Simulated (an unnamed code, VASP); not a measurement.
Two plane-wave programs on P

```
P
1.0
     5.60751    0.00000    0.00000
     0.00000    5.60751    0.00000
     0.00000    0.00000    5.65735
P
5
Direct
  0.00000 0.21035 0.64028
  0.21035 0.00000 0.35972
  0.78965 0.00000 0.35972
  0.00000 0.78965 0.64028
  0.00000 0.00000 0.00000
```

Alike in both runs: functional PBE; k mesh 4 × 4 × 4; occupations gaussian, width 0.1 eV; no spin polarisation.

The unnamed code relaxed the structure, and its values are those at the end. VASP's run is a single point on that final structure, the one shown.

```csv
,VASP,unnamed code
version,VASP 6.6.1,unnamed code
potentials or method,"VASP PAW PBE potentials, release 64 (P)","scalar-relativistic, plane waves, PAW"
plane-wave cutoff (eV),500,420
valence electrons in the cell,25,25
```

|  | VASP | unnamed code | unnamed code less VASP |
| --- | --- | --- | --- |
| gap on the k mesh at the Fermi level (eV) | none | none | - |
| pressure (GPa) | 0.0 | 0.2 | +0.17 |
| rms of the force components (eV/Å) | 0.048 | 0.005 | -0.0431 |

A gap of «none» marks a metal or a gap that the smearing closes. With one functional, cell and mesh, what is left measures potentials, basis and numerics.

How long it took:

|  | unnamed code | VASP |
| --- | --- | --- |
| wall time | 87 s | not given |
| run on | 1 thread | 1 core |
| processor | Intel Xeon Platinum 8259CL (Skylake/Cascade Lake) | Intel Xeon Platinum 8488C (Sapphire Rapids) |
| launch command | `dft run input.yaml --threads 1 --pin off --max-ram 2560MiB --backend cpu --events-out ev --progress --plain --runs-dir out` | `mpirun -np 1 vasp_std > vasp.out` |

Each time is that of a single run on a shared host, so it is rough. The unnamed code's time covers its whole relaxation, of 20 steps. The unnamed code was a development build.
